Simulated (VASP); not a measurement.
# Hf (P6/mmm) in VASP: notebook, part 2 of 2

VASP 6.6.1.

### Step 3. Single point, r2SCAN (19.40 Å³/atom)

This run uses another cell than the first one, of 19.40 Å³/atom.

Input file POSCAR:

```
Hf
1.0
    4.7585424058      0.0000000000      0.0000000000
   -2.3792712029      4.1210186084      0.0000000000
    0.0000000000      0.0000000000      2.9681927489
Hf
3
Direct
    0.6666666667      0.3333333333      0.5000000000
    0.3333333333      0.6666666667      0.5000000000
    0.0000000000      0.0000000000      0.0000000000
```

Input file INCAR.step1:

```
ALGO     = Normal         # electronic algorithm
EDIFF    = 1E-4           # SCF threshold, eV
ENCUT    = 520            # plane-wave cutoff, eV
GGA      = PE             # functional
ISMEAR   = 0              # smearing method
LASPH    = T              # aspherical terms in the spheres
LCHARG   = F              # write CHGCAR
LREAL    = F              # projectors in reciprocal space
LWAVE    = T              # write WAVECAR
NBANDS   = 22             # bands
NELM     = 80             # most SCF steps
PREC     = Accurate       # precision mode
SIGMA    = 0.05           # smearing width, eV
```

Input file INCAR.step2:

```
ALGO     = Normal         # electronic algorithm
EDIFF    = 1E-6           # SCF threshold, eV
ENCUT    = 520            # plane-wave cutoff, eV
ISIF     = 2              # what is computed and relaxed
ISMEAR   = 0              # smearing method
ISTART   = 1            
LASPH    = T              # aspherical terms in the spheres
LCHARG   = F              # write CHGCAR
LMIXTAU  = T            
LREAL    = F              # projectors in reciprocal space
LWAVE    = F              # write WAVECAR
METAGGA  = R2SCAN         # meta-GGA
NBANDS   = 22             # bands
NELM     = 80             # most SCF steps
PREC     = Accurate       # precision mode
SIGMA    = 0.05           # smearing width, eV
```

Input file KPOINTS:

```
k-points
0
Gamma
  10 10 14
```

Potentials or basis: VASP PAW PBE potentials, release 64 (Hf_pv).

Run with:

```
cat potpaw_PBE.64/Hf_pv/POTCAR > POTCAR
cp INCAR.step1 INCAR
mpirun -np 1 vasp_std > vasp.out
cp INCAR.step2 INCAR
mpirun -np 1 vasp_std > vasp.out
```

OUTCAR:

```text
EDIFF = 1E-6
   ENCUT = 520
   ISIF = 2
   ISMEAR = 0
   ISTART = 1
   LASPH = T
   LREAL = F
   METAGGA = R2SCAN
   NELM = 80
   PREC = Accurate

 ion  position               nearest neighbor table
   1  0.667  0.333  0.500-   2 2.75   2 2.75   2 2.75   3 3.12   3 3.12   3 3.12   3 3.12   3 3.12
                             3 3.12
   2  0.333  0.667  0.500-   1 2.75   1 2.75   1 2.75   3 3.12   3 3.12   3 3.12   3 3.12   3 3.12
                             3 3.12
   3  0.000  0.000  0.000-   1 3.12   2 3.12   1 3.12   2 3.12   2 3.12   2 3.12   1 3.12   1 3.12
                             1 3.12   1 3.12   2 3.12   2 3.12

  LATTYP: Found a hexagonal cell.
 ALAT       =     4.7585424058
 C/A-ratio  =     0.6237609116

  Lattice vectors:

 A1 = (   4.7585424058,   0.0000000000,   0.0000000000)
 A2 = (  -2.3792712029,   4.1210186084,   0.0000000000)
 A3 = (   0.0000000000,   0.0000000000,   2.9681927489)

Analysis of symmetry for initial positions (statically):
=====================================================================
 Subroutine PRICEL returns:
 Original cell was already a primitive cell.

 Routine SETGRP: Setting up the symmetry group for a
 hexagonal supercell.

 Subroutine GETGRP returns: Found 24 space group operations
 (whereof 24 operations were pure point group operations)
 out of a pool of 24 trial point group operations.

The static configuration has the point symmetry D_6h.

Analysis of symmetry for dynamics (positions and initial velocities):
=====================================================================
 Subroutine PRICEL returns:
 Original cell was already a primitive cell.

 Routine SETGRP: Setting up the symmetry group for a
 hexagonal supercell.

 Subroutine GETGRP returns: Found 24 space group operations
[... 119 lines left out ...]
   EFERMI =   0.00;   METHOD = LEGACY
   ISMEAR =     0;   SIGMA  =   0.05  broadening in eV -4-tet -1-fermi 0-gaus
   EFERMI_NEDOS =   21; number of points for ismear=-14 and -15
   IALGO  =     38    algorithm
   IMIX   =      4    mixing-type and parameters
     AMIX     =   0.40;   BMIX     =  1.00
     AMIX_MAG =   1.60;   BMIX_MAG =  1.00
  volume/ion in A,a.u.               =      19.40       130.93
  Fermi-wavevector in a.u.,A,eV,Ry     =   1.312578  2.480412 23.440939  1.722860
  Thomas-Fermi vector in A             =   2.442960
   LORBIT       =      0    0 simple, 1 ext, 2 COOP (PROOUT), +10 PAW based schemes
   METAGGA = R2SCAN    functional components
   LHFCALC =     F    Hartree Fock is set to
   AEXX    =    0.0000 exact exchange contribution
   IVDW    =     0    specifies the selected vdW correction
   LEPSILON=     F    determine dielectric tensor
   LRPA    =     F    only Hartree local field effects (RPA)
 non-spin polarized calculation
 Gauss-broadening in eV      SIGMA  =   0.05
  energy-cutoff  :      520.00
  volume of cell :       58.21
 maximum number of plane-waves:      1595
 NGX is ok and might be reduce to    36

 number of electron      30.0000000 magnetization

 Free energy of the ion-electron system (eV)
  ---------------------------------------------------
  ext. energy  EPLUGINS =         0.00000000
  ---------------------------------------------------
  free energy    TOTEN  =      -134.97151560 eV

  energy without entropy =     -134.96940946  energy(sigma->0) =     -134.97046253

 E-fermi :   5.6970     XC(G=0): -12.8983

 val. band max:        5.6909744125   @ k =   0.3000   0.2000   0.0714
 cond. band min:       5.7183394610   @ k =   0.4000   0.1000   0.2857
 fundamental gap:      0.0273650485
 Fermi energy:         5.6970172792

 k-point     1 :       0.0000    0.0000    0.0000
  band No.  band energies     occupation
      1     -26.0864      2.00000
      2     -26.0864      2.00000
      3     -25.9463      2.00000
      4     -25.9463      2.00000
      5     -25.4020      2.00000
      6     -25.0799      2.00000
[... 589 lines left out ...]
     21       9.4168      0.00000
     22      10.6750      0.00000

 [... further k-points ...]

------------------------ aborting loop because EDIFF is reached ----------------------------------------

  FORCE on cell =-STRESS in cart. coord.  units (eV):
  Direction    XX          YY          ZZ          XY          YZ          ZX
  --------------------------------------------------------------------------------------
  -------------------------------------------------------------------------------------
  Total        6.3309381      6.3309381      6.3225185      0.0000000     -0.0000000     -0.0000000
  in kB      174.2641421    174.2641421    174.0323847      0.0000000     -0.0000000     -0.0000000
  external PRESSURE =     174.1868896 kB  Pullay stress =       0.0000000 kB

 VOLUME and BASIS-vectors are now :
 -----------------------------------------------------------------------------
  energy-cutoff  :      520.00
  volume of cell :       58.21
      direct lattice vectors                 reciprocal lattice vectors
     4.758542406  0.000000000  0.000000000     0.210148385  0.121329226  0.000000000
    -2.379271203  4.121018608  0.000000000     0.000000000  0.242658453  0.000000000
     0.000000000  0.000000000  2.968192749     0.000000000  0.000000000  0.336905344

 POSITION                                       TOTAL-FORCE (eV/Angst)
 -----------------------------------------------------------------------------------
      2.37927      1.37367      1.48410         0.000000      0.000000      0.000000
     -0.00000      2.74735      1.48410        -0.000000      0.000000     -0.000000
      0.00000      0.00000      0.00000         0.000000      0.000000      0.000000
 -----------------------------------------------------------------------------------
    total drift:                                0.000000      0.000000     -0.000000

  FREE ENERGIE OF THE ION-ELECTRON SYSTEM (eV)
  ---------------------------------------------------
  free  energy   TOTEN  =      -134.9715155974 eV

  energy  without entropy=     -134.9694094578  energy(sigma->0) =     -134.97046253
```

Wall time 5.1 min (1 thread of AMD EPYC 9R45 (Zen 5), shared host); peak memory 0.23 GiB.

Results:

```
Free energy            : -134.9715 eV
Pressure               : 17.4 GPa
Band gap on the k mesh : zero (bands 15 and 16 overlap by 1.00 eV)
```

Caveat: the cell stands under pressure; the PAW data sets were made with another functional, which shifts forces and pressure a little; spin-orbit coupling is left out, which moves the levels of the heavy elements.

### Step 4. Single point, r2SCAN

This run uses another cell than the first one, of 22.35 Å³/atom.

Input file POSCAR:

```
Hf
1.0
    4.9954051820      0.0000000000      0.0000000000
   -2.4977025910      4.3261477898      0.0000000000
    0.0000000000      0.0000000000      3.1027722807
Hf
3
Direct
    0.6666666667      0.3333333333      0.5000000000
    0.3333333333      0.6666666667      0.5000000000
    0.0000000000      0.0000000000      0.0000000000
```

Input file INCAR.step1:

```
ALGO = Normal
EDIFF = 1E-4
ENCUT = 520
GGA = PE
ISMEAR = 0
LASPH = True
LCHARG = False
LREAL = False
LWAVE = True
NBANDS = 22
NELM = 100
PREC = Accurate
SIGMA = 0.05
```

Input file INCAR.step2:

```
ALGO = Normal
EDIFF = 1E-6
ENCUT = 520
ISIF = 2
ISMEAR = 0
ISTART = 1
LASPH = True
LCHARG = True
LELF = True
LMIXTAU = True
LREAL = False
LVHAR = True
LWAVE = False
METAGGA = R2SCAN
NBANDS = 22
NELM = 100
PREC = Accurate
SIGMA = 0.05
```

Input file KPOINTS:

```
k-points
0
Gamma
  10 10 12
```

Run with:

```
cat potpaw_PBE.64/Hf_pv/POTCAR > POTCAR
cp INCAR.step1 INCAR
mpirun -np 1 vasp_std > vasp.out
cp INCAR.step2 INCAR
mpirun -np 1 vasp_std > vasp.out
```

Wall time 5.1 min (1 thread of AMD EPYC 9R45 (Zen 5), shared host); peak memory 0.24 GiB.

Results (log left out):

```yaml
Free_energy: -135.3436 eV
Pressure: -2.0 GPa
Band_gap_on_the_k_mesh: zero (bands 15 and 16 overlap by 0.81 eV)
```

Levels at points of the mesh, in eV from the Fermi level:
| k point | band 11 | band 12 | band 13 | band 14 | band 15 | band 16 | band 17 | band 18 | band 19 | band 20 |
| --- | --- | --- | --- | --- | --- | --- | --- | --- | --- | --- |
| (0.00, 0.00, 0.00) | -2.51 | -0.81 | -0.81 | -0.73 | -0.73 | -0.53 | 1.31 | 2.35 | 2.35 | 3.09 |
| (0.50, 0.00, 0.00) | -4.77 | -3.62 | -0.44 | -0.30 | -0.29 | 0.25 | 0.79 | 1.01 | 1.77 | 3.19 |
| (0.00, 0.00, 0.50) | -2.55 | -2.55 | -2.43 | -1.99 | -1.99 | 1.45 | 1.45 | 2.16 | 2.16 | 5.49 |
| (0.50, 0.00, 0.50) | -3.05 | -2.08 | -1.43 | -0.91 | -0.83 | 0.40 | 0.75 | 1.21 | 1.76 | 3.63 |

Caveat: the PAW data sets were made with another functional, which shifts forces and pressure a little; spin-orbit coupling is left out, which moves the levels of the heavy elements.

### Step 5. Overview

| cell | k mesh | gap on the mesh (eV) | pressure (GPa) |
| --- | --- | --- | --- |
| a = 4.979, b = 4.979, c = 3.092 Å, angles 90.0, 90.0, 120.0°, 3 atoms | 10 × 10 × 12 | none | -1.0 |
| a = 4.759, b = 4.759, c = 2.968 Å, angles 90.0, 90.0, 120.0°, 3 atoms | 10 × 10 × 14 | none | 17.4 |
| a = 4.995, b = 4.995, c = 3.103 Å, angles 90.0, 90.0, 120.0°, 3 atoms | 10 × 10 × 12 | none | -2.0 |

Alike in all rows: task single point; level r2SCAN; potentials or basis VASP PAW PBE potentials, release 64 (Hf_pv); no spin polarisation; cutoff (eV) 520; smearing gaussian 0.05 eV.

Caveats: the PAW data sets were made with another functional, which shifts forces and pressure a little; spin-orbit coupling is left out, which moves the levels of the heavy elements; the cell stands under pressure (at least some runs).

Absolute energies hang on the potentials; compare differences alone.

The gap in the log of VASP goes by the Fermi energy; the results here count the filled bands.